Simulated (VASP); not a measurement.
# HgPt (Cm) in VASP: electric field gradients with LDA

Aim: the electric field gradients of HgPt with LDA.

All numbers are computed with VASP 6.6.1; they aren't measurements. Logs are shortened: lines on timing, memory, paths and dates and some standing lists are left out, and cuts for length are marked.

### Step 1. The cell of the first run

Symmetry: Cm, No. 8, monoclinic system. The conventional cell has a = 4.202 Å, b = 4.202 Å, c = 3.825 Å, α = 90.00°, β = 90.00°, γ = 90.00°. Within 2.2 Å of Hg (site symmetry m) lie 1 Pt at 1.65 Å. Within 2.2 Å of Pt (site symmetry m) lie 1 Hg at 1.65 Å.

### Step 2. Electric field gradients, LDA (shortest bond scaled by 0.58)

File INCAR:

```
PREC     = Accurate       # precision mode
ENCUT    = 520            # plane-wave cutoff, eV
EDIFF    = 1E-8           # SCF threshold, eV
ISMEAR   = -1             # smearing method
SIGMA    = 0.05           # smearing width, eV
LREAL    = False          # projectors in reciprocal space
LASPH    = True           # aspherical terms in the spheres
NELM     = 80             # most SCF steps
ALGO     = Normal         # electronic algorithm
ISIF     = 2              # what is computed and relaxed
LWAVE    = False          # write WAVECAR
LCHARG   = False          # write CHGCAR
GGA      = CA             # functional
LEFG     = True         
NBANDS   = 18             # bands
```

File KPOINTS:

```
regular mesh
0
Gamma
  10 10 8
```

File POSCAR:

```
HgPt
1.0
    2.9710000000      0.0000000000      0.0000000000
    0.0000000000      2.9710000000      0.0000000000
    0.0000000000      0.0000000000      3.8250000000
Hg Pt
1 1
Direct
   -0.1050000000     -0.1050000000     -0.1050000000
    0.6050000000      0.6050000000      0.6050000000
```

Potentials or basis: VASP PAW LDA potentials, release 64 (Hg, Pt).

Command:

```console
> cat potpaw_LDA.64/Hg/POTCAR potpaw_LDA.64/Pt/POTCAR > POTCAR
> mpirun -np 1 vasp_std > vasp.out
```

OUTCAR:

```text
PREC = Accurate
   ENCUT = 520
   EDIFF = 1E-8
   ISMEAR = -1
   LREAL = False
   LASPH = True
   NELM = 80
   ISIF = 2
   GGA = CA

 ion  position               nearest neighbor table
   1  0.895  0.895  0.895-   2 1.65   2 2.53   2 2.53   2 2.98   2 3.18   2 3.55   2 3.55
   2  0.605  0.605  0.605-   1 1.65   1 2.53   1 2.53   1 2.98   1 3.18   1 3.55   1 3.55

 -----------------------------------------------------------------------------
|                                                                             |
|           W    W    AA    RRRRR   N    N  II  N    N   GGGG   !!!           |
|           W    W   A  A   R    R  NN   N  II  NN   N  G    G  !!!           |
|           W    W  A    A  R    R  N N  N  II  N N  N  G       !!!           |
|           W WW W  AAAAAA  RRRRR   N  N N  II  N  N N  G  GGG   !            |
|           WW  WW  A    A  R   R   N   NN  II  N   NN  G    G                |
|           W    W  A    A  R    R  N    N  II  N    N   GGGG   !!!           |
|                                                                             |
|     The distance between some ions is very small. Please check the          |
|     nearest-neighbor list in the OUTCAR file.                               |
|     I HOPE YOU KNOW WHAT YOU ARE DOING!                                     |
|                                                                             |
 -----------------------------------------------------------------------------

  LATTYP: Found a simple tetragonal cell.
 ALAT       =     2.9710000000
 C/A-ratio  =     1.2874453046

  Lattice vectors:

 A1 = (   2.9710000000,   0.0000000000,   0.0000000000)
 A2 = (   0.0000000000,   2.9710000000,   0.0000000000)
 A3 = (   0.0000000000,   0.0000000000,   3.8250000000)

Analysis of symmetry for initial positions (statically):
=====================================================================
 Subroutine PRICEL returns:
 Original cell was already a primitive cell.

 Routine SETGRP: Setting up the symmetry group for a
 simple tetragonal supercell.

 Subroutine GETGRP returns: Found  2 space group operations
 (whereof  2 operations were pure point group operations)
 out of a pool of 16 trial point group operations.

The static configuration has the point symmetry C_1h.

Analysis of symmetry for dynamics (positions and initial velocities):
=====================================================================
 Subroutine PRICEL returns:
 Original cell was already a primitive cell.

 Routine SETGRP: Setting up the symmetry group for a
 simple tetragonal supercell.

 Subroutine GETGRP returns: Found  2 space group operations
 (whereof  2 operations were pure point group operations)
 out of a pool of 16 trial point group operations.

The dynamic configuration has the point symmetry C_1h.

 Subroutine INISYM returns: Found  2 space group operations
 (whereof  2 operations are pure point group operations),
 and found     1 'primitive' translations

----------------------------------------------------------------------------------------

                                     Primitive cell

  volume of cell :      33.7627

  direct lattice vectors                    reciprocal lattice vectors
     2.971000000  0.000000000  0.000000000     0.336587008  0.000000000  0.000000000
     0.000000000  2.971000000  0.000000000     0.000000000  0.336587008  0.000000000
     0.000000000  0.000000000  3.825000000     0.000000000  0.000000000  0.261437908

  length of vectors
     2.971000000  2.971000000  3.825000000     0.336587008  0.336587008  0.261437908

  position of ions in fractional coordinates (direct lattice)
     0.895000000  0.895000000  0.895000000
     0.605000000  0.605000000  0.605000000

  ion indices of the primitive-cell ions
   primitive index   ion index
                 1           1
                 2           2

----------------------------------------------------------------------------------------

 KPOINTS: regular mesh
[... 53 lines left out ...]
   dimension x,y,z NGX =    24 NGY =   24 NGZ =   28
   dimension x,y,z NGXF=    48 NGYF=   48 NGZF=   56
   ions per type =               1   1
   NGX,Y,Z   is equivalent  to a cutoff of  13.43, 13.43, 12.17 a.u.
   NGXF,Y,Z  is equivalent  to a cutoff of  26.86, 26.86, 24.34 a.u.
 SYSTEM =  unknown system
   PREC   = accura    normal or accurate (medium, high low for compatibility)
   ISTART =      0    job   : 0-new  1-cont  2-samecut
   ICHARG =      2    charge: 1-file 2-atom 10-const
   ISPIN  =      1    spin polarized calculation?
   LNONCOLLINEAR =      F non collinear calculations
   LSORBIT =      F    spin-orbit coupling
   LASPH  =      T    aspherical Exc in radial PAW
   ENCUT  =  520.0 eV  38.22 Ry    6.18 a.u.   5.52  5.52  7.11*2*pi/ulx,y,z
   NELM   =     80;   NELMIN=  2; NELMDL= -5     # of ELM steps
   EDIFF  = 0.1E-07   stopping-criterion for ELM
   LREAL  =      F    real-space projection
   EDIFFG = 0.1E-06   stopping-criterion for IOM
   NSW    =      0    number of steps for IOM
   IBRION =     -1    ionic relax: 0-MD 1-quasi-New 2-CG
   NFREE  =      0    steps in history (QN), initial steepest desc. (CG)
   ISIF   =      2    stress and relaxation
   ISYM   =      2    0-nonsym 1-usesym 2-fastsym
   POTIM  = 0.5000    time-step for ionic-motion
   TEBEG  =    0.0;   TEEND  =   0.0 temperature during run
   PSTRESS=    0.0 pullay stress
   NELECT =      22.0000    total number of electrons
   NUPDOWN=      -1.0000    fix difference up-down
   EMIN   =  10.00;   EMAX   =-10.00  energy-range for DOS
   EFERMI =   0.00;   METHOD = LEGACY
   ISMEAR =    -1;   SIGMA  =   0.05  broadening in eV -4-tet -1-fermi 0-gaus
   EFERMI_NEDOS =   21; number of points for ismear=-14 and -15
   IALGO  =     38    algorithm
   IMIX   =      4    mixing-type and parameters
     AMIX     =   0.40;   BMIX     =  1.00
     AMIX_MAG =   1.60;   BMIX_MAG =  1.00
  volume/ion in A,a.u.               =      16.88       113.92
  Fermi-wavevector in a.u.,A,eV,Ry     =   1.419287  2.682063 27.407233  2.014375
  Thomas-Fermi vector in A             =   2.540323
   LORBIT       =      0    0 simple, 1 ext, 2 COOP (PROOUT), +10 PAW based schemes
   GGA     = CA    functional components
   LHFCALC =     F    Hartree Fock is set to
   AEXX    =    0.0000 exact exchange contribution
   IVDW    =     0    specifies the selected vdW correction
   LEPSILON=     F    determine dielectric tensor
   LRPA    =     F    only Hartree local field effects (RPA)
 non-spin polarized calculation
  energy-cutoff  :      520.00
  volume of cell :       33.76
 maximum number of plane-waves:       942
 NGX is ok and might be reduce to    24
   NGX = 11   NGY = 11   NGZ = 15

 number of electron      21.9999996 magnetization

 Free energy of the ion-electron system (eV)
  ---------------------------------------------------
  ext. energy  EPLUGINS =         0.00000000
  ---------------------------------------------------
  free energy    TOTEN  =        13.37932167 eV

  energy without entropy =       13.38334046  energy(sigma->0) =       13.38133106

 E-fermi :   8.0110     XC(G=0): -12.5995

 val. band max:        7.9981732083   @ k =   0.3000   0.1000   0.3750
 cond. band min:       8.0248044692   @ k =   0.1000  -0.2000   0.3750
 fundamental gap:      0.0266312608
 Fermi energy:         8.0109619617

 k-point     1 :       0.0000    0.0000    0.0000
  band No.  band energies     occupation
      1      -5.8418      2.00000
      2      -5.2985      2.00000
      3      -5.0362      2.00000
      4      -2.9128      2.00000
      5      -2.3769      2.00000
      6      -0.7596      2.00000
[... 481 lines left out ...]
      5      -1.5305      2.00000
      6       0.6922      2.00000
[... 10 lines left out ...]
     17      20.6228      0.00000
     18      21.1626      0.00000

 [... further k-points ...]

------------------------ aborting loop because EDIFF is reached ----------------------------------------

  FORCE on cell =-STRESS in cart. coord.  units (eV):
  Direction    XX          YY          ZZ          XY          YZ          ZX
  --------------------------------------------------------------------------------------
  -------------------------------------------------------------------------------------
  Total       39.9502103     39.9502103     57.4654470     30.2131018     42.0289249     42.0289250
  in kB     1895.8017018   1895.8017018   2726.9716844   1433.7358776   1994.4452577   1994.4452602
  external PRESSURE =    2172.8583627 kB  Pullay stress =       0.0000000 kB

 VOLUME and BASIS-vectors are now :
 -----------------------------------------------------------------------------
  energy-cutoff  :      520.00
  volume of cell :       33.76
      direct lattice vectors                 reciprocal lattice vectors
     2.971000000  0.000000000  0.000000000     0.336587008  0.000000000  0.000000000
     0.000000000  2.971000000  0.000000000     0.000000000  0.336587008  0.000000000
     0.000000000  0.000000000  3.825000000     0.000000000  0.000000000  0.261437908

 POSITION                                       TOTAL-FORCE (eV/Angst)
 -----------------------------------------------------------------------------------
      2.65905      2.65905      3.42338        37.735271     37.735271     52.511364
      1.79745      1.79745      2.31412       -37.735271    -37.735271    -52.511364
 -----------------------------------------------------------------------------------
    total drift:                               -0.000190     -0.000190      0.000347

  FREE ENERGIE OF THE ION-ELECTRON SYSTEM (eV)
  ---------------------------------------------------
  free  energy   TOTEN  =        13.3793216687 eV

  energy  without entropy=       13.3833404567  energy(sigma->0) =       13.38133106

 Electric field gradients (V/A^2)
---------------------------------------------------------------------
 ion       V_xx      V_yy      V_zz      V_xy      V_xz      V_yz
---------------------------------------------------------------------
   1    -124.405  -124.405   248.809   263.363   262.270   262.270
   2     -79.740   -79.740   159.480    48.604     1.588     1.588
---------------------------------------------------------------------

 Electric field gradients after diagonalization (V/A^2)
 (convention: |V_zz| > |V_xx| > |V_yy|)
----------------------------------------------------------------------
 ion       V_xx      V_yy      V_zz     asymmetry (V_yy - V_xx)/ V_zz
----------------------------------------------------------------------
   1    -387.767  -181.067   568.834       0.363
   2    -128.344   -31.162   159.506       0.609
----------------------------------------------------------------------

           NMR quadrupolar parameters

 Cq : quadrupolar parameter    Cq=e*Q*V_zz/h
 eta: asymmetry parameters     (V_yy - V_xx)/ V_zz
 Q  : nuclear electric quadrupole moment in mb (millibarn)
----------------------------------------------------------------------
 ion       Cq(MHz)       eta       Q (mb)
----------------------------------------------------------------------
   1       1.375       0.363       1.000
   2       0.386       0.609       1.000
----------------------------------------------------------------------
```

Run time: 70 s. Hardware: 1 thread of AMD EPYC 7R13 (Zen 3), shared host; peak memory 0.22 GiB.

Results:

| Quantity | Value |
| --- | --- |
| Free energy | 13.3793 eV |
| Pressure | 217.3 GPa |
| Largest force | 74.869 eV/Å |
| Band gap on the k mesh | zero (bands 11 and 12 overlap by 3.16 eV) |
| Largest electric field gradient by atom | Hg +568.8; Pt +159.5 V/Å² |

Forces in eV/Å, atoms in the order of the input:
```
Hg   37.735  37.735  52.511
Pt  -37.735 -37.735 -52.511
```

Levels at points of the mesh, in eV from the Fermi level:
```
           k point  band 9  band 10  band 11  band 12  band 13  band 14
(0.00, 0.00, 0.00)   -1.99    -1.35    -0.55     4.15     5.78    11.53
(0.50, 0.00, 0.00)   -3.14    -1.70    -0.92     0.57     6.42     7.65
(0.50, 0.50, 0.00)   -2.51    -0.88    -0.17     1.68     3.00     5.22
(0.00, 0.00, 0.50)   -2.92    -0.89    -0.83    -0.41    10.55    11.07
(0.50, 0.00, 0.50)   -2.03    -1.82    -0.99     0.28     1.58     3.50
(0.50, 0.50, 0.50)   -1.58    -1.04     2.49     2.80     2.99     4.40
```

Electric field gradients, principal values (V/Å²):
```tsv
atom	least	middle	greatest (by size)
1 Hg	-181.067	-387.767	568.834
2 Pt	-31.162	-128.344	159.506
```

Caveat: the cell differs from its parent crystal (shortest bond scaled by 0.58); atoms lie so close that the PAW spheres overlap strongly, which falsifies energies and pressures; the stress differs along the axes, from 190 to 273 GPa; without QUAD_EFG the Cq values of the log hold for a quadrupole moment of 1 mb, not for the nuclei; spin-orbit coupling is left out, which moves the levels of the heavy elements; forces of over 1 eV/Å act on the atoms, so gaps and moduli don't describe the material at rest.

The gap in the log of VASP goes by the Fermi energy; the results here count the filled bands.